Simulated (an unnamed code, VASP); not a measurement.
**Two plane-wave programs on Te**

```
CELL_PARAMETERS angstrom
3.68961 -2.20035 0.00000
3.68961 2.20035 0.00000
-2.05910 0.00000 9.54790
ATOMIC_POSITIONS crystal
Te 0.96800 0.60200 0.09970
Te 0.39800 0.03200 0.40030
Te 0.03200 0.39800 0.90030
Te 0.60200 0.96800 0.59970
```

Alike in both runs: task relaxation of cell and atoms; functional PBE; k mesh 4 × 4 × 2; occupations gaussian, width 0.1 eV; no spin polarisation.

|  | VASP | unnamed code |
| --- | --- | --- |
| version | VASP 6.6.1 | unnamed code |
| potentials or method | VASP PAW PBE potentials, release 64 (Te), cutoff 500 eV | scalar-relativistic, plane waves, PAW |
| valence electrons in the cell | 24 | 64 |

The unnamed code gave:

| Item | Value |
| --- | --- |
| relaxed volume (Å³/atom) | 40.59 |
| relaxed cell length with the largest relative difference (Å) | 9.722 |

Which values does VASP return?

Relaxed volume (Å³/atom): 58.38; relaxed cell length with the largest relative difference (Å): 14.744.

One of these differences is far larger than is usual between the two programs; its cause wasn't traced. VASP's potentials hold 24 valence electrons a cell and the unnamed code's 64, so a difference there can come from the potentials and not from the codes.

Neither program's run includes spin-orbit coupling. Noted on VASP's run: the volume moved by over 15 %.
